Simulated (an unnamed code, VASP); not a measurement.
**CdSe in VASP and in the unnamed code**

Contents of POSCAR:

```
CdSe
1.0
    4.3021423044      0.0000000000      0.0000000000
   -2.1510711522      3.7257645263      0.0000000000
    0.0000000000      0.0000000000      7.0214577968
Cd Se
2 2
Direct
    0.3333333333      0.6666666667     -0.0371460416
    0.6666666667      0.3333333333      0.4628539584
    0.3333333333      0.6666666667      0.4131460416
    0.6666666667      0.3333333333      0.9131460416
```

The input INCAR.step1:

```
PREC = Accurate
ENCUT = 520
ISMEAR = 0
SIGMA = 0.01
LREAL = False
LASPH = True
NELM = 100
NBANDS = 26
GGA = PE
ALGO = Normal
EDIFF = 1E-4
LWAVE = True
LCHARG = False
```

The input INCAR.step2:

```
PREC = Accurate
ENCUT = 520
EDIFF = 1E-7
ISMEAR = 0
SIGMA = 0.01
LREAL = False
LASPH = True
NELM = 100
ALGO = Normal
ISIF = 2
LWAVE = False
LCHARG = False
METAGGA = R2SCAN
LMIXTAU = True
NBANDS = 26
ISTART = 1
```

The input KPOINTS:

```
regular mesh
0
Gamma
  9 9 6
```

Input for the unnamed code:

```yaml
crystal:
  lattice:
    - [4.3021423044, 0.0, 0.0]
    - [-2.1510711522, 3.7257645263, 0.0]
    - [0.0, 0.0, 7.0214577968]
  atoms:
    - { symbol: Cd, position: [0.3333333333, 0.6666666667, -0.0371460416] }
    - { symbol: Cd, position: [0.6666666667, 0.3333333333, 0.4628539584] }
    - { symbol: Se, position: [0.3333333333, 0.6666666667, 0.4131460416] }
    - { symbol: Se, position: [0.6666666667, 0.3333333333, 0.9131460416] }
basis:
  ecutwfc: 500
  xc_grid: 2
kpoints:
  mp_grid: { grid: [9, 9, 6] }
hamiltonian:
  xc: r2scan
  pseudopotentials: { kind: paw, paw: { folder: soft_1 } }
scf:
  occupations: { method: fixed }
output:
  forces: true
  stress: true
  eigenvalues: true
  polarization: {}
```

Change from the starting cell: polar distortion scaled by 0.40.

Alike in both runs: task single point; functional r2SCAN; k mesh 9 × 9 × 6; no spin polarisation.

```csv
,VASP,unnamed code
version,VASP 6.6.1,unnamed code
potentials or method,"VASP PAW PBE potentials, release 64 (Cd, Se)","scalar-relativistic, plane waves, PAW"
plane-wave cutoff (eV),520,500
occupations,"gaussian, width 0.01 eV",fixed
valence electrons in the cell,36,72
```

```csv
,VASP,unnamed code,unnamed code less VASP
gap on the k mesh at the Fermi level (eV),1.42,1.42,-0.002
least direct gap on the mesh (eV),1.42,1.42,-0.002
pressure (GPa),4.5,4.1,-0.35
"traceless stress, the component that is largest in VASP (GPa)",-6.33,-6.09,+0.237
rms of the force components (eV/Å),0.389,0.379,-0.0098
```

VASP's potentials were made for PBE, not for r2SCAN. Atom by atom the forces differ by 0.010 eV/Å (rms over components). VASP's potentials hold 36 valence electrons a cell and the unnamed code's 72, so a difference there can come from the potentials and not from the codes.

Run times:

- unnamed code: 15 s of wall time on 4 threads of an Intel Xeon 6975P-C (Granite Rapids), started by `dft run input.yaml --threads 4 --pin off --max-ram 10240MiB --backend cpu --events-out ev --progress --plain --runs-dir out`.

Each run was timed once on a shared host, so it is rough. A run may also have computed things that aren't shown. The unnamed code was a development build. These times show the scale of the cost.
